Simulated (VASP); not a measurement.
# Ti4H (P4/mmm) in VASP: single point with PBE

Aim: the single point of Ti4H with PBE.

Program: VASP 6.6.1. These are calculated values, not measurements. Logs are shortened: lines on timing, memory, paths and dates and some standing lists are left out, and cuts for length are marked.

## Step 1: The cell of the first run

The structure is tetragonal, space group P4/mmm (No. 123). The conventional cell has a = 6.149 Å, b = 6.149 Å, c = 2.575 Å, α = 90.00°, β = 90.00°, γ = 90.00°. Ti (site symmetry m2m) has 5 Ti at 2.54 to 2.57 Å and 2 H at 3.33 Å within 3.4 Å. H (site symmetry 4/mmm) has 2 H at 2.57 Å and 8 Ti at 3.33 Å within 3.4 Å.

The cell was generated, and may not be a known phase.

## Step 2: Single point, PBE, collinear spin

INCAR reads:

```
SYSTEM = Ti4H
ALGO = Normal
EDIFF = 1E-6
ENCUT = 500
GGA = PE
GGA_COMPAT = .False.
ISIF = 2
ISMEAR = 0
ISPIN = 2
LASPH = .True.
LCHARG = .True.
LELF = .True.
LMAXMIX = 4
LORBIT = 11
LREAL = .False.
LVHAR = .True.
LWAVE = .False.
MAGMOM = 1 1 1 1 0
NBANDS = 36
NELM = 200
PREC = Accurate
SIGMA = 0.1
```

KPOINTS reads:

```
k-points
0
Gamma
  4 4 6
  0 0 0
```

POSCAR reads:

```
Ti4H
1.0
    6.1490381135      0.0000000000      0.0000000000
    0.0000000000      6.1490381135      0.0000000000
    0.0000000000      0.0000000000      2.5747464137
Ti H
4 1
Direct
    0.7064213163      0.0000000000      0.5000000000
    0.2935786837      0.0000000000      0.5000000000
    0.0000000000      0.7064213163      0.5000000000
    0.0000000000      0.2935786837      0.5000000000
    0.5000000000      0.5000000000      0.5000000000
```

Potentials or basis: VASP PAW PBE potentials, release 64 (Ti_sv, H).

Launch:

```bash
$ cat potpaw_PBE.64/Ti_sv/POTCAR potpaw_PBE.64/H/POTCAR > POTCAR
$ mpirun -np 1 vasp_std > vasp.out
```

OUTCAR:

```text
SYSTEM = Ti4H
   EDIFF = 1E-6
   ENCUT = 500
   GGA = PE
   ISIF = 2
   ISMEAR = 0
   ISPIN = 2
   LASPH = .True.
   LORBIT = 11
   LREAL = .False.
   NELM = 200
   PREC = Accurate

 ion  position               nearest neighbor table
   1  0.706  0.000  0.500-   2 2.54   3 2.55   4 2.55
   2  0.294  0.000  0.500-   1 2.54   3 2.55   4 2.55
   3  0.000  0.706  0.500-   4 2.54   2 2.55   1 2.55
   4  0.000  0.294  0.500-   3 2.54   2 2.55   1 2.55
   5  0.500  0.500  0.500-

  LATTYP: Found a simple tetragonal cell.
 ALAT       =     6.1490381135
 C/A-ratio  =     0.4187234436

  Lattice vectors:

 A1 = (   6.1490381135,   0.0000000000,   0.0000000000)
 A2 = (   0.0000000000,   6.1490381135,   0.0000000000)
 A3 = (   0.0000000000,   0.0000000000,   2.5747464137)

Analysis of symmetry for initial positions (statically):
=====================================================================
 Subroutine PRICEL returns:
 Original cell was already a primitive cell.

 Routine SETGRP: Setting up the symmetry group for a
 simple tetragonal supercell.

 Subroutine GETGRP returns: Found 16 space group operations
 (whereof 16 operations were pure point group operations)
 out of a pool of 16 trial point group operations.

The static configuration has the point symmetry D_4h.

Analysis of symmetry for dynamics (positions and initial velocities):
=====================================================================
 Subroutine PRICEL returns:
 Original cell was already a primitive cell.

 Routine SETGRP: Setting up the symmetry group for a
 simple tetragonal supercell.

 Subroutine GETGRP returns: Found 16 space group operations
 (whereof 16 operations were pure point group operations)
 out of a pool of 16 trial point group operations.

The dynamic configuration has the point symmetry D_4h.

Analysis of structural, dynamic, and magnetic symmetry:
=====================================================================
 Subroutine PRICEL returns:
 Original cell was already a primitive cell.

 Routine SETGRP: Setting up the symmetry group for a
 simple tetragonal supercell.

 Subroutine GETGRP returns: Found 16 space group operations
 (whereof 16 operations were pure point group operations)
 out of a pool of 16 trial point group operations.

The overall configuration has the point symmetry D_4h.

 Subroutine INISYM returns: Found 16 space group operations
 (whereof 16 operations are pure point group operations),
 and found     1 'primitive' translations

----------------------------------------------------------------------------------------

                                     Primitive cell

  volume of cell :      97.3529

  direct lattice vectors                    reciprocal lattice vectors
     6.149038113  0.000000000  0.000000000     0.162627062  0.000000000  0.000000000
     0.000000000  6.149038113  0.000000000     0.000000000  0.162627062  0.000000000
     0.000000000  0.000000000  2.574746414     0.000000000  0.000000000  0.388387763

  length of vectors
     6.149038113  6.149038113  2.574746414     0.162627062  0.162627062  0.388387763

  position of ions in fractional coordinates (direct lattice)
     0.706421316  0.000000000  0.500000000
     0.293578684  0.000000000  0.500000000
     0.000000000  0.706421316  0.500000000
     0.000000000  0.293578684  0.500000000
     0.500000000  0.500000000  0.500000000

  ion indices of the primitive-cell ions
   primitive index   ion index
                 1           1
                 2           2
                 3           3
                 4           4
                 5           5

----------------------------------------------------------------------------------------

 KPOINTS: k-points

Automatic generation of k-mesh.
 Grid dimensions read from file:
 generate k-points for:    4    4    6

 Generating k-lattice:

  Cartesian coordinates                     Fractional coordinates (reciprocal lattice)
     0.040656765  0.000000000  0.000000000     0.250000000  0.000000000  0.000000000
     0.000000000  0.040656765  0.000000000     0.000000000  0.250000000  0.000000000
     0.000000000  0.000000000  0.064731294     0.000000000  0.000000000  0.166666667

  Length of vectors
     0.040656765  0.040656765  0.064731294

  Shift w.r.t. Gamma in fractional coordinates (k-lattice)
     0.000000000  0.000000000  0.000000000

 Subroutine IBZKPT returns following result:
 ===========================================

 Found     24 irreducible k-points:

 Following reciprocal coordinates:
            Coordinates               Weight
  0.000000  0.000000  0.000000      1.000000
  0.250000  0.000000  0.000000      4.000000
  0.500000  0.000000  0.000000      2.000000
  0.250000  0.250000  0.000000      4.000000
  0.500000  0.250000  0.000000      4.000000
  0.500000  0.500000  0.000000      1.000000
[... 16 lines left out ...]
  0.500000  0.250000  0.500000      4.000000
  0.500000  0.500000  0.500000      1.000000
   k-points           NKPTS =     24   k-points in BZ     NKDIM =     24   number of bands    NBANDS=     36
   number of dos      NEDOS =    301   number of ions     NIONS =      5
   total plane-waves  NPLWV =  46080
   dimension x,y,z NGX =    48 NGY =   48 NGZ =   20
   dimension x,y,z NGXF=    96 NGYF=   96 NGZF=   40
   ions per type =               4   1
   NGX,Y,Z   is equivalent  to a cutoff of  12.98, 12.98, 12.91 a.u.
   NGXF,Y,Z  is equivalent  to a cutoff of  25.95, 25.95, 25.83 a.u.
 SYSTEM =  Ti4H
   PREC   = accura    normal or accurate (medium, high low for compatibility)
   ISTART =      0    job   : 0-new  1-cont  2-samecut
   ICHARG =      2    charge: 1-file 2-atom 10-const
   ISPIN  =      2    spin polarized calculation?
   LNONCOLLINEAR =      F non collinear calculations
   LSORBIT =      F    spin-orbit coupling
   LASPH  =      T    aspherical Exc in radial PAW
   ENCUT  =  500.0 eV  36.75 Ry    6.06 a.u.  11.21 11.21  4.69*2*pi/ulx,y,z
   NELM   =    200;   NELMIN=  2; NELMDL= -5     # of ELM steps
   EDIFF  = 0.1E-05   stopping-criterion for ELM
   LREAL  =      F    real-space projection
   EDIFFG = 0.1E-04   stopping-criterion for IOM
   NSW    =      0    number of steps for IOM
   IBRION =     -1    ionic relax: 0-MD 1-quasi-New 2-CG
   NFREE  =      0    steps in history (QN), initial steepest desc. (CG)
   ISIF   =      2    stress and relaxation
   ISYM   =      2    0-nonsym 1-usesym 2-fastsym
   POTIM  = 0.5000    time-step for ionic-motion
   TEBEG  =    0.0;   TEEND  =   0.0 temperature during run
   PSTRESS=    0.0 pullay stress
   NELECT =      49.0000    total number of electrons
   NUPDOWN=      -1.0000    fix difference up-down
   EMIN   =  10.00;   EMAX   =-10.00  energy-range for DOS
   EFERMI =   0.00;   METHOD = LEGACY
   ISMEAR =     0;   SIGMA  =   0.10  broadening in eV -4-tet -1-fermi 0-gaus
   EFERMI_NEDOS =   21; number of points for ismear=-14 and -15
   IALGO  =     38    algorithm
   IMIX   =      4    mixing-type and parameters
     AMIX     =   0.40;   BMIX     =  1.00
     AMIX_MAG =   1.60;   BMIX_MAG =  1.00
  volume/ion in A,a.u.               =      19.47       131.39
  Fermi-wavevector in a.u.,A,eV,Ry     =   1.302239  2.460874 23.073107  1.695825
  Thomas-Fermi vector in A             =   2.433320
   LORBIT       =     11    0 simple, 1 ext, 2 COOP (PROOUT), +10 PAW based schemes
   GGA     = PE    functional components
   LHFCALC =     F    Hartree Fock is set to
   AEXX    =    0.0000 exact exchange contribution
   IVDW    =     0    specifies the selected vdW correction
   LEPSILON=     F    determine dielectric tensor
   LRPA    =     F    only Hartree local field effects (RPA)
 spin polarized calculation
 Gauss-broadening in eV      SIGMA  =   0.10
  energy-cutoff  :      500.00
  volume of cell :       97.35
 maximum number of plane-waves:      2497
 NGX is ok and might be reduce to    48

 number of electron      49.0000022 magnetization       2.1308103

 Free energy of the ion-electron system (eV)
  ---------------------------------------------------
  ext. energy  EPLUGINS =         0.00000000
  ---------------------------------------------------
  free energy    TOTEN  =       -27.29933006 eV

  energy without entropy =      -27.26733069  energy(sigma->0) =      -27.28333038

 E-fermi :   4.6564     XC(G=0):  -9.7901

 val. band max:        4.6529267937   @ k =   0.2500   0.0000   0.5000
 cond. band min:       4.6693092911   @ k =   0.5000   0.0000   0.5000
 fundamental gap:      0.0163824974
 Fermi energy:         4.6563876815

 spin component 1

 k-point     1 :       0.0000    0.0000    0.0000
  band No.  band energies     occupation
      1     -52.1537      1.00000
      2     -51.9803      1.00000
      3     -51.9742      1.00000
      4     -51.9742      1.00000
      5     -28.9138      1.00000
      6     -28.6686      1.00000
[... 28 lines left out ...]
     35       7.4769      0.00000
     36       7.7640      0.00000
[... 865 lines left out ...]
      5     -28.7121      1.00000
      6     -28.7121      1.00000
[... 28 lines left out ...]
     35       7.7294      0.00000
     36       8.4220      0.00000
 Fermi energy:         4.6563876815

 spin component 2

 k-point     1 :       0.0000    0.0000    0.0000
  band No.  band energies     occupation
      1     -51.7515      1.00000
      2     -51.5822      1.00000
      3     -51.5750      1.00000
      4     -51.5750      1.00000
      5     -28.4788      1.00000
      6     -28.1894      1.00000
[... 28 lines left out ...]
     35       7.9188      0.00000
     36       8.0333      0.00000
[... 866 lines left out ...]
      6     -28.3998      1.00000
[... 28 lines left out ...]
     35       8.2925      0.00000
     36       8.9011      0.00000

------------------------ aborting loop because EDIFF is reached ----------------------------------------

  FORCE on cell =-STRESS in cart. coord.  units (eV):
  Direction    XX          YY          ZZ          XY          YZ          ZX
  --------------------------------------------------------------------------------------
  -------------------------------------------------------------------------------------
  Total        0.5357244      0.5357244     -0.1141828      0.0000000      0.0000000     -0.0000000
  in kB        8.8166416      8.8166416     -1.8791540      0.0000000      0.0000000     -0.0000000
  external PRESSURE =       5.2513764 kB  Pullay stress =       0.0000000 kB

 VOLUME and BASIS-vectors are now :
 -----------------------------------------------------------------------------
  energy-cutoff  :      500.00
  volume of cell :       97.35
      direct lattice vectors                 reciprocal lattice vectors
     6.149038113  0.000000000  0.000000000     0.162627062  0.000000000  0.000000000
     0.000000000  6.149038113  0.000000000     0.000000000  0.162627062  0.000000000
     0.000000000  0.000000000  2.574746414     0.000000000  0.000000000  0.388387763

 POSITION                                       TOTAL-FORCE (eV/Angst)
 -----------------------------------------------------------------------------------
      4.34381      0.00000      1.28737        -0.068097     -0.000000      0.000000
      1.80523      0.00000      1.28737         0.068097      0.000000      0.000000
      0.00000      4.34381      1.28737         0.000000     -0.068097      0.000000
      0.00000      1.80523      1.28737        -0.000000      0.068097      0.000000
      3.07452      3.07452      1.28737        -0.000000      0.000000      0.000000
 -----------------------------------------------------------------------------------
    total drift:                                0.000000      0.000000      0.000000

  FREE ENERGIE OF THE ION-ELECTRON SYSTEM (eV)
  ---------------------------------------------------
  free  energy   TOTEN  =       -27.2993300633 eV

  energy  without entropy=      -27.2673306907  energy(sigma->0) =      -27.28333038

 total charge

# of ion       s       p       d       tot
------------------------------------------
    1        2.267   6.054   2.068  10.388
    2        2.267   6.054   2.068  10.388
    3        2.267   6.054   2.068  10.388
    4        2.267   6.054   2.068  10.388
    5        0.358   0.002   0.000   0.359
--------------------------------------------------
tot          9.425  24.217   8.270  41.912

 magnetization (x)

# of ion       s       p       d       tot
------------------------------------------
    1        0.012   0.024   0.421   0.457
    2        0.012   0.024   0.421   0.457
    3        0.012   0.024   0.421   0.457
    4        0.012   0.024   0.421   0.457
    5       -0.111   0.000   0.000  -0.111
--------------------------------------------------
tot         -0.063   0.097   1.683   1.717
```

Run time: 4 min. Hardware: 1 thread of Intel Xeon 8481C, shared host; peak memory 0.29 GiB.

What came out:

```
Free energy                                           : -27.2993 eV
Pressure                                              : 0.5 GPa
Largest force                                         : 0.068 eV/Å
Net moment                                            : 2.13 μB per cell
Site moments                                          : Ti +0.46; H -0.11 μB
Valence electrons inside the program's atomic spheres : Ti 10.39; H 0.36
```

Forces in eV/Å, atoms in the order of the input:
```
Ti  -0.068  0.000  0.000
Ti   0.068  0.000  0.000
Ti   0.000 -0.068  0.000
Ti   0.000  0.068  0.000
H    0.000  0.000  0.000
```

Levels at points of the mesh, in eV from the Fermi level:
Spin up:
```
           k point  band 21  band 22  band 23  band 24  band 25  band 26  band 27  band 28  band 29  band 30
(0.00, 0.00, 0.00)    -1.58    -1.58    -0.79    -0.79    -0.36    -0.17    -0.17    -0.11     0.10     1.81
(0.50, 0.00, 0.00)    -1.51    -1.12    -1.06    -1.02    -0.96    -0.29    -0.12     0.52     0.63     1.58
(0.50, 0.50, 0.00)    -1.10    -1.09    -0.87    -0.87    -0.72    -0.48    -0.19    -0.19     0.76     1.53
(0.00, 0.00, 0.50)    -1.28    -0.98    -0.70     0.17     0.17     0.59     0.84     1.23     1.55     1.55
(0.50, 0.00, 0.50)    -0.88    -0.84    -0.30    -0.11     0.01     0.06     0.13     0.89     0.91     1.32
(0.50, 0.50, 0.50)    -0.70    -0.37    -0.37     0.09     0.09     0.42     0.55     0.79     0.93     0.93
```
Spin down:
| k point | band 19 | band 20 | band 21 | band 22 | band 23 | band 24 | band 25 | band 26 | band 27 | band 28 |
| --- | --- | --- | --- | --- | --- | --- | --- | --- | --- | --- |
| (0.00, 0.00, 0.00) | -1.46 | -1.30 | -1.20 | -1.20 | -0.25 | -0.25 | 0.27 | 0.34 | 0.38 | 0.38 |
| (0.50, 0.00, 0.00) | -1.97 | -1.33 | -1.13 | -0.63 | -0.49 | -0.45 | -0.45 | 0.39 | 0.43 | 0.99 |
| (0.50, 0.50, 0.00) | -2.77 | -2.77 | -0.75 | -0.53 | -0.32 | -0.32 | -0.07 | -0.05 | 0.34 | 0.34 |
| (0.00, 0.00, 0.50) | -1.09 | -1.03 | -1.03 | -0.74 | -0.72 | 0.85 | 0.85 | 1.04 | 1.31 | 1.60 |
| (0.50, 0.00, 0.50) | -1.43 | -0.65 | -0.65 | -0.59 | -0.46 | 0.24 | 0.37 | 0.57 | 0.82 | 1.43 |
| (0.50, 0.50, 0.50) | -1.40 | -1.40 | -0.69 | -0.12 | -0.12 | 0.51 | 0.69 | 0.69 | 0.80 | 1.15 |

Caveat: the k points lie up to 0.41 Å⁻¹ apart.
